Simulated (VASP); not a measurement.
# ZrSi15O32 (a cell with a defect) in VASP: single point with PBE

Aim: the single point of ZrSi15O32 (a cell with a defect) with PBE.

Program: VASP 6.6.1. These are calculated values, not measurements. Logs are shortened: lines on timing, memory, paths and dates and some standing lists are left out, and cuts for length are marked.

## (1) The cell of the first run

The cell holds a defect, 48 atoms: a = 10.389 Å, b = 10.389 Å, c = 11.004 Å, α = 104.15°, β = 104.15°, γ = 118.83°.

## (2) Single point, PBE

Contents of INCAR:

```
ALGO     = Normal         # electronic algorithm
EDIFF    = 1E-6           # SCF threshold, eV
ENCUT    = 520            # plane-wave cutoff, eV
GGA      = PE             # functional
ISIF     = 2              # what is computed and relaxed
ISMEAR   = 0              # smearing method
KPAR     = 2            
LASPH    = True           # aspherical terms in the spheres
LCHARG   = False          # write CHGCAR
LREAL    = Auto         
LWAVE    = False          # write WAVECAR
NBANDS   = 162            # bands
NCORE    = 2            
NELM     = 80             # most SCF steps
PREC     = Accurate       # precision mode
SIGMA    = 0.01           # smearing width, eV
```

Contents of KPOINTS:

```
Automatic mesh
0
Gamma
  2 2 2
  0.5 0.5 0.5
```

Contents of POSCAR:

```
ZrSi15O32
1.0
    5.2865229236      0.0000000000     -8.9434898815
    5.2865229236      0.0000000000      8.9434898815
   -5.2865229236     -9.6504593367      0.0000000000
Zr Si O
1 15 32
Direct
    0.3122671233      0.6206272959      0.4328944192
    0.5223501149      0.3928524511      0.9047469527
    0.7914185928      0.1312718880      0.4226904808
    0.0118945016      0.8823968378      0.9047469527
    0.3721692771      0.0747311628      0.9469004400
    0.6685792684      0.7849670062      0.3990723653
    0.8715375641      0.5393740618      0.9109116259
    0.1141053591      0.2304930969      0.3990723653
    0.9351214806      0.1109881921      0.0728271719
    0.2501697369      0.8736308240      0.6238005609
    0.4618389798      0.6377056913      0.0728271719
    0.7107967461      0.3689944234      0.5797911695
    0.8891045827      0.7109382167      0.5754509284
    0.1141013507      0.4706998149      0.0848011656
    0.3645127117      0.1863463457      0.5754509284
    0.6051712076      0.9885821153      0.0937533228
    0.9337255774      0.8148695705      0.7358019386
    0.1734126734      0.5750349056      0.2484475790
    0.4209323681      0.3020763612      0.7358019386
    0.6877988025      0.0732259595      0.2610247621
    0.3225900508      0.9666672299      0.7892572807
    0.5938685962      0.7034725613      0.2296635120
    0.8062274168      0.4398006249      0.7460280416
    0.0261909506      0.1357949158      0.2296635120
    0.4612960591      0.2646289054      0.9737838869
    0.7366022226      0.9758632684      0.4589565743
    0.9694529241      0.7332598542      0.9499899116
    0.2496104822      0.4203064922      0.4484493700
    0.7462372754      0.0449912055      0.0376991658
    0.0533316149      0.7486845726      0.5586621781
    0.2742344786      0.5292743043      0.0524526806
    0.5147346065      0.2659361031      0.5316824703
    0.7657463672      0.5169478638      0.5316824703
    0.0231783764      0.2782182020      0.0524526806
    0.3099776055      0.0053305633      0.5586621781
    0.4927079603      0.7914618904      0.0376991658
    0.5281428778      0.6988388877      0.4484493700
    0.7167300573      0.4805369875      0.9499899116
    0.9830933058      0.2223543517      0.4589565743
    0.2091549815      1.0124878278      0.9737838869
    0.7599091129      0.2522991568      0.5122082697
    0.9354339537     -0.0259178908      0.9635180333
    0.3202926720      0.7677833021      0.5880759741
    0.4894359241      0.5280840796     -0.0364819667
    0.4948267071      1.0523111933      1.0471379004
    0.8102254138      0.7634429678      0.4675617402
    0.9916412157      0.4999980322      0.9916392479
    0.2041187724      0.1573363264      0.4675617402
```

Potentials or basis: VASP PAW PBE potentials, release 64 (Zr_sv, Si, O).

On the command line:

```sh
> cat potpaw_PBE.64/Zr_sv/POTCAR potpaw_PBE.64/Si/POTCAR potpaw_PBE.64/O/POTCAR > POTCAR
> mpirun -np 4 vasp_std > vasp.out
```

OUTCAR:

```text
EDIFF = 1E-6
   ENCUT = 520
   GGA = PE
   ISIF = 2
   ISMEAR = 0
   LASPH = True
   LREAL = Auto
   NELM = 80
   PREC = Accurate

 ion  position               nearest neighbor table
   1  0.312  0.621  0.433-  28 1.93  37 1.93  43 1.95  18 1.97  10 3.37  14 3.39   6 3.41   8 3.41

   2  0.522  0.393  0.905-  44 1.62  38 1.63  25 1.63  19 1.64   5 3.12
   3  0.791  0.131  0.423-  20 1.61  41 1.61  39 1.62  26 1.62   6 3.10   8 3.10
   4  0.012  0.882  0.905-  42 1.62  27 1.63  40 1.63  17 1.64   5 3.12
   5  0.372  0.075  0.947-  21 1.61  45 1.62  40 1.63  25 1.63   4 3.12   2 3.12
   6  0.669  0.785  0.399-  37 1.61  46 1.63  26 1.63  22 1.64   3 3.10  13 3.14   1 3.41
   7  0.872  0.539  0.911-  23 1.62  47 1.63  27 1.63  38 1.63
   8  0.114  0.230  0.399-  28 1.61  48 1.63  39 1.63  24 1.64   3 3.10  15 3.14   1 3.41
   9  0.935  0.111  0.073-  42 1.62  34 1.63  29 1.63  24 1.64  16 3.12
  10  0.250  0.874  0.624-  21 1.61  43 1.61  30 1.63  35 1.63  13 3.11  15 3.11   1 3.37
  11  0.462  0.638  0.073-  44 1.62  31 1.63  36 1.63  22 1.64  16 3.12
  12  0.711  0.369  0.580-  23 1.62  41 1.62  33 1.63  32 1.63  15 3.14  13 3.14
  13  0.889  0.711  0.575-  30 1.63  46 1.63  33 1.63  17 1.64  10 3.11  12 3.14   6 3.14
  14  0.114  0.471  0.085-  47 1.63  18 1.63  31 1.64  34 1.64   1 3.39
  15  0.365  0.186  0.575-  35 1.63  48 1.63  32 1.63  19 1.64  10 3.11  12 3.14   8 3.14
  16  0.605  0.989  0.094-  20 1.61  45 1.62  29 1.63  36 1.63   9 3.12  11 3.12
  17  0.934  0.815  0.736-  13 1.64   4 1.64
  18  0.173  0.575  0.248-  14 1.63   1 1.97
  19  0.421  0.302  0.736-  15 1.64   2 1.64
  20  0.688  0.073  0.261-   3 1.61  16 1.61
  21  0.323  0.967  0.789-  10 1.61   5 1.61
  22  0.594  0.703  0.230-   6 1.64  11 1.64
[... 24 lines left out ...]
  47  0.992  0.500  0.992-   7 1.63  14 1.63
  48  0.204  0.157  0.468-   8 1.63  15 1.63

  LATTYP: Found a face centered orthorhombic cell.
 ALAT       =    10.5730458472
 B/A-ratio  =     1.6917527855
 C/A-ratio  =     1.8254833047

  Lattice vectors:

 A1 = (   0.0000000000,  -9.6504593367,   8.9434898815)
 A2 = (   5.2865229236,  -9.6504593367,   0.0000000000)
 A3 = (   5.2865229236,   0.0000000000,   8.9434898815)

Analysis of symmetry for initial positions (statically):
=====================================================================
 Subroutine PRICEL returns:
 Original cell was already a primitive cell.

 Routine SETGRP: Setting up the symmetry group for a
 face centered orthorhombic supercell.

 Subroutine GETGRP returns: Found  2 space group operations
 (whereof  1 operations were pure point group operations)
 out of a pool of  8 trial point group operations.

The static configuration has the point symmetry C_1 .
 The point group associated with its full space group is C_1h.

Analysis of symmetry for dynamics (positions and initial velocities):
=====================================================================
 Subroutine PRICEL returns:
 Original cell was already a primitive cell.

 Routine SETGRP: Setting up the symmetry group for a
 face centered orthorhombic supercell.

 Subroutine GETGRP returns: Found  2 space group operations
 (whereof  1 operations were pure point group operations)
 out of a pool of  8 trial point group operations.

The dynamic configuration has the point symmetry C_1 .
 The point group associated with its full space group is C_1h.

 Subroutine INISYM returns: Found  2 space group operations
 (whereof  1 operations are pure point group operations),
 and found     1 'primitive' translations

----------------------------------------------------------------------------------------

                                     Primitive cell

  volume of cell :     912.5467

  direct lattice vectors                    reciprocal lattice vectors
     5.286522924  0.000000000 -8.943489881     0.094580125 -0.051811005 -0.055906588
     5.286522924  0.000000000  8.943489881     0.094580125 -0.051811005  0.055906588
    -5.286522924 -9.650459337  0.000000000     0.000000000 -0.103622011  0.000000000

  length of vectors
    10.389096971 10.389096971 11.003576238     0.121471506  0.121471506  0.103622011

  position of ions in fractional coordinates (direct lattice)
     0.312267123  0.620627296  0.432894419
     0.522350115  0.392852451  0.904746953
     0.791418593  0.131271888  0.422690481
     0.011894502  0.882396838  0.904746953
     0.372169277  0.074731163  0.946900440
     0.668579268  0.784967006  0.399072365
[... 40 lines left out ...]
     0.991641216  0.499998032  0.991639248
     0.204118772  0.157336326  0.467561740

  ion indices of the primitive-cell ions
   primitive index   ion index
                 1           1
                 2           2
                 3           3
                 4           4
                 5           5
                 6           6
[... 40 lines left out ...]
                47          47
                48          48

----------------------------------------------------------------------------------------

 KPOINTS: Automatic mesh

Automatic generation of k-mesh.
 Grid dimensions read from file:
 generate k-points for:    2    2    2

 Generating k-lattice:

  Cartesian coordinates                     Fractional coordinates (reciprocal lattice)
     0.047290063 -0.025905503 -0.027953294     0.500000000  0.000000000  0.000000000
     0.047290063 -0.025905503  0.027953294     0.000000000  0.500000000  0.000000000
     0.000000000 -0.051811005  0.000000000     0.000000000  0.000000000  0.500000000

  Length of vectors
     0.060735753  0.060735753  0.051811005

  Shift w.r.t. Gamma in fractional coordinates (k-lattice)
     0.500000000  0.500000000  0.500000000

 Subroutine IBZKPT returns following result:
 ===========================================

 Found      4 irreducible k-points:

 Following reciprocal coordinates:
            Coordinates               Weight
  0.250000  0.250000  0.250000      2.000000
 -0.250000  0.250000  0.250000      2.000000
 -0.250000  0.250000 -0.250000      2.000000
 -0.250000 -0.250000  0.250000      2.000000
   k-points           NKPTS =      4   k-points in BZ     NKDIM =      4   number of bands    NBANDS=    162
   number of dos      NEDOS =    301   number of ions     NIONS =     48
   total plane-waves  NPLWV = 537600
   dimension x,y,z NGX =    80 NGY =   80 NGZ =   84
   dimension x,y,z NGXF=   160 NGYF=  160 NGZF=  168
   ions per type =               1  15  32
   NGX,Y,Z   is equivalent  to a cutoff of  12.80, 12.80, 12.69 a.u.
   NGXF,Y,Z  is equivalent  to a cutoff of  25.60, 25.60, 25.38 a.u.
 SYSTEM =  unknown system
   PREC   = accura    normal or accurate (medium, high low for compatibility)
   ISTART =      0    job   : 0-new  1-cont  2-samecut
   ICHARG =      2    charge: 1-file 2-atom 10-const
   ISPIN  =      1    spin polarized calculation?
   LNONCOLLINEAR =      F non collinear calculations
   LSORBIT =      F    spin-orbit coupling
   LASPH  =      T    aspherical Exc in radial PAW
   ENCUT  =  520.0 eV  38.22 Ry    6.18 a.u.  19.32 19.32 20.46*2*pi/ulx,y,z
   NELM   =     80;   NELMIN=  2; NELMDL= -5     # of ELM steps
   EDIFF  = 0.1E-05   stopping-criterion for ELM
   LREAL  =      T    real-space projection
   EDIFFG = 0.1E-04   stopping-criterion for IOM
   NSW    =      0    number of steps for IOM
   IBRION =     -1    ionic relax: 0-MD 1-quasi-New 2-CG
   NFREE  =      0    steps in history (QN), initial steepest desc. (CG)
   ISIF   =      2    stress and relaxation
   ISYM   =      2    0-nonsym 1-usesym 2-fastsym
   POTIM  = 0.5000    time-step for ionic-motion
   TEBEG  =    0.0;   TEEND  =   0.0 temperature during run
   PSTRESS=    0.0 pullay stress
   NELECT =     264.0000    total number of electrons
   NUPDOWN=      -1.0000    fix difference up-down
   EMIN   =  10.00;   EMAX   =-10.00  energy-range for DOS
   EFERMI =   0.00;   METHOD = LEGACY
   ISMEAR =     0;   SIGMA  =   0.01  broadening in eV -4-tet -1-fermi 0-gaus
   EFERMI_NEDOS =   21; number of points for ismear=-14 and -15
   IALGO  =     38    algorithm
   IMIX   =      4    mixing-type and parameters
     AMIX     =   0.40;   BMIX     =  1.00
     AMIX_MAG =   1.60;   BMIX_MAG =  1.00
  volume/ion in A,a.u.               =      19.01       128.30
  Fermi-wavevector in a.u.,A,eV,Ry     =   1.082741  2.046083 15.950481  1.172327
  Thomas-Fermi vector in A             =   2.218790
   LORBIT       =      0    0 simple, 1 ext, 2 COOP (PROOUT), +10 PAW based schemes
   GGA     = PE    functional components
   LHFCALC =     F    Hartree Fock is set to
   AEXX    =    0.0000 exact exchange contribution
   IVDW    =     0    specifies the selected vdW correction
   LEPSILON=     F    determine dielectric tensor
   LRPA    =     F    only Hartree local field effects (RPA)
 non-spin polarized calculation
 Gauss-broadening in eV      SIGMA  =   0.01
  energy-cutoff  :      520.00
  volume of cell :      912.55
 maximum number of plane-waves:     24590
 NGX is ok and might be reduce to    80
   NGX = 39   NGY = 39   NGZ = 41

 number of electron     264.0000009 magnetization

 Free energy of the ion-electron system (eV)
  ---------------------------------------------------
  ext. energy  EPLUGINS =         0.00000000
  ---------------------------------------------------
  free energy    TOTEN  =      -383.39096727 eV

  energy without entropy =     -383.39096727  energy(sigma->0) =     -383.39096727

 E-fermi :  -1.4919     XC(G=0):  -7.0401

 val. band max:       -1.5814410407   @ k =  -0.2500   0.2500   0.2500
 cond. band min:       4.0945649434   @ k =  -0.2500   0.2500   0.2500
 fundamental gap:      5.6760059841
 Fermi energy:        -1.4918972432

 k-point     1 :       0.2500    0.2500    0.2500
  band No.  band energies     occupation
      1     -48.3255      2.00000
      2     -26.7824      2.00000
      3     -26.7575      2.00000
      4     -26.7168      2.00000
      5     -20.6119      2.00000
      6     -20.6012      2.00000
[... 577 lines left out ...]
    143       6.1614      0.00000
    144       6.2474      0.00000
 [bands above 144 left out]

------------------------ aborting loop because EDIFF is reached ----------------------------------------

  FORCE on cell =-STRESS in cart. coord.  units (eV):
  Direction    XX          YY          ZZ          XY          YZ          ZX
  --------------------------------------------------------------------------------------
  -------------------------------------------------------------------------------------
  Total       -0.3401332     -1.7996817     -4.7781169      0.0000000     -3.5330993      0.0000000
  in kB       -0.5971789     -3.1597386     -8.3890394      0.0000000     -6.2031361      0.0000000
  external PRESSURE =      -4.0486523 kB  Pullay stress =       0.0000000 kB

 VOLUME and BASIS-vectors are now :
 -----------------------------------------------------------------------------
  energy-cutoff  :      520.00
  volume of cell :      912.55
      direct lattice vectors                 reciprocal lattice vectors
     5.286522924  0.000000000 -8.943489881     0.094580125 -0.051811005 -0.055906588
     5.286522924  0.000000000  8.943489881     0.094580125 -0.051811005  0.055906588
    -5.286522924 -9.650459337  0.000000000     0.000000000 -0.103622011  0.000000000

 POSITION                                       TOTAL-FORCE (eV/Angst)
 -----------------------------------------------------------------------------------
      2.64326     -4.17763      2.75782         0.000000     -0.027580      0.032931
      0.05527     -8.73122     -1.15816        -0.002570     -0.004561      0.032931
      2.64326     -4.07916     -5.90402         0.000000     -0.041704      0.048613
     -0.05527     -8.73122      7.78533         0.002570     -0.004561      0.032931
     -2.64326     -9.13802     -2.66013        -0.000000     -0.039284     -0.022273
      5.57450     -3.85123      1.04091         0.048196     -0.002718     -0.048810
[... 40 lines left out ...]
      2.64326     -9.56977     -4.39701        -0.000000     -0.003365     -0.002259
     -0.56094     -4.51219     -0.41840         0.011576      0.001109      0.010514
 -----------------------------------------------------------------------------------
    total drift:                               -0.000061     -0.011830      0.013882

  FREE ENERGIE OF THE ION-ELECTRON SYSTEM (eV)
  ---------------------------------------------------
  free  energy   TOTEN  =      -383.3909672748 eV

  energy  without entropy=     -383.3909672748  energy(sigma->0) =     -383.39096727
```

Wall time 4 min (4 MPI ranks of Intel Xeon 6975P-C (Granite Rapids), shared host); peak memory 0.69 GiB.

Results:

```
Free energy            : -383.3910 eV
Pressure               : -0.4 GPa
Largest force          : 0.069 eV/Å
Band gap on the k mesh : 5.68 eV
```

Forces on the atoms (eV/Å):
```
Zr   0.000 -0.028  0.033
Si  -0.003 -0.005  0.033
Si   0.000 -0.042  0.049
Si   0.003 -0.005  0.033
Si   0.000 -0.039 -0.022
Si   0.048 -0.003 -0.049
Si   0.000 -0.032 -0.044
Si  -0.048 -0.003 -0.049
Si  -0.005  0.040  0.001
Si   0.000  0.003 -0.014
Si   0.005  0.040  0.001
Si   0.000  0.038 -0.044
Si   0.016  0.032  0.013
Si   0.000  0.064  0.010
Si  -0.016  0.032  0.013
Si   0.000  0.028  0.042
O   -0.002 -0.010 -0.014
O    0.000 -0.014  0.021
O    0.002 -0.010 -0.014
O    0.000 -0.010 -0.016
O    0.000 -0.006  0.015
O   -0.002 -0.003  0.008
O    0.000 -0.007  0.018
O    0.002 -0.003  0.008
O    0.003  0.009  0.003
O   -0.005  0.012 -0.007
O   -0.005  0.011 -0.001
O    0.020 -0.008 -0.011
O    0.006 -0.011 -0.009
O    0.001 -0.011  0.001
O   -0.007 -0.010  0.006
O    0.002 -0.014  0.000
O   -0.002 -0.014  0.000
O    0.007 -0.010  0.006
O   -0.001 -0.011  0.001
O   -0.006 -0.011 -0.009
O   -0.020 -0.008 -0.011
O    0.005  0.011 -0.001
O    0.005  0.012 -0.007
O   -0.003  0.009  0.003
O    0.000  0.002  0.014
O    0.005 -0.004 -0.007
O    0.000 -0.013 -0.014
O   -0.005 -0.004 -0.007
O    0.000  0.007  0.000
O   -0.012  0.001  0.011
O    0.000 -0.003 -0.002
O    0.012  0.001  0.011
```
